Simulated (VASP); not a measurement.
CeRh2:

```
Ce Rh
1.0
     0.00000    3.78446    3.78446
     3.78446    0.00000    3.78446
     3.78446    3.78446    0.00000
Ce Rh
2 4
Direct
  0.25000 0.25000 0.25000
  0.00000 0.00000 0.00000
  0.62500 0.62500 0.12500
  0.62500 0.12500 0.62500
  0.62500 0.62500 0.62500
  0.12500 0.62500 0.62500
```

Base run:

* Program: VASP 6.6.1
* Functional: PBE
* Potentials or basis: VASP PAW PBE potentials, release 64 (Ce, Rh_pv)
* Cutoff: 520 eV
* k mesh: 6 × 6 × 6
* Occupations: fermi-dirac, width 0.1 eV
* Spin: collinear spin, ferromagnetic start
* Starting moments: [1.0, 1.0, 0.0, 0.0, 0.0, 0.0] μB

Its results: pressure 0.4 GPa; net moment 0.29 μB per cell; site moments Ce +0.15; Rh -0.01 μB.

Question: The run is repeated on the same cell with these changes: further incar settings from ALGO = Fast; EDIFF = 1e-06; NBANDS = 55 to ALGO = Normal; EDIFF = 1e-06; NBANDS = 55. What comes out?

Answer: Pressure 0.4 GPa; net moment 0.19 μB per cell; site moments Ce +0.10; Rh -0.01 μB.

Caveats: the magnetic or orbital state may not be the lowest.

Run times: of two timed runs behind this (PBE single point; inputs of 6 atoms), the shorter took 3.9 min of wall time and the longer 6.5 min, on one MPI rank of Intel Xeon 6975P-C (Granite Rapids). Launch command: `mpirun -np 1 vasp_std > vasp.out`. The hosts were shared with other jobs.
